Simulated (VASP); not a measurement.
Write the native input for VASP 6.6.1 that does the following.

```
Task                   : single point
Functional             : PBE
Potentials or basis    : VASP PAW PBE potentials, release 64 (Si, Mo_sv)
Cutoff                 : 500 eV
k mesh                 : 5 × 5 × 5
Occupations            : methfessel-paxton, width 0.05 eV
Spin                   : no spin polarisation
Dipole correction      : no
Further INCAR settings : ALGO = Normal; EDIFF = 1e-06; NBANDS = 56
```

The structure of SiMo3 lies in POSCAR:

```
SiMo3
1.0
    4.8890000000      0.0000000000      0.0000000000
    0.0000000000      4.8890000000      0.0000000000
    0.0000000000      0.0000000000      4.8890000000
Si Mo
2 6
Direct
    0.0000000000      0.0000000000      0.0000000000
    0.5000000000      0.5000000000      0.5000000000
    0.2500000000      0.0000000000      0.5000000000
    0.5000000000      0.7500000000      0.0000000000
    0.7500000000      0.0000000000      0.5000000000
    0.5000000000      0.2500000000      0.0000000000
    0.0000000000      0.5000000000      0.7500000000
    0.0000000000      0.5000000000      0.2500000000
```

These files were run (other wordings do the same):

INCAR

```
SYSTEM = SiMo3
PREC = Accurate
ENCUT = 500
EDIFF = 1E-6
ISMEAR = 1
SIGMA = 0.05
LREAL = .FALSE.
LASPH = .TRUE.
NELM = 120
ALGO = Normal
ISIF = 2
LWAVE = .FALSE.
LCHARG = .FALSE.
GGA = PE
NBANDS = 56
GGA_COMPAT = .FALSE.
```

KPOINTS

```
Automatic mesh
0
G
  5 5 5
  0 0 0
```

Potentials or basis: VASP PAW PBE potentials, release 64 (Si, Mo_sv).

Launch:

```sh
$ cat potpaw_PBE.64/Si/POTCAR potpaw_PBE.64/Mo_sv/POTCAR > POTCAR
$ mpirun -np 1 vasp_std > vasp.out
```

Results of the run:

| Quantity | Value |
| --- | --- |
| Pressure | 2.5 GPa |
| Band gap on the k mesh | zero (bands 46 and 47 overlap by 1.75 eV) |

Wall time 56 s on 1 thread of Intel(R) Xeon(R) Processor (Emerald Rapids) (shared host), peak memory 0.22 GiB.
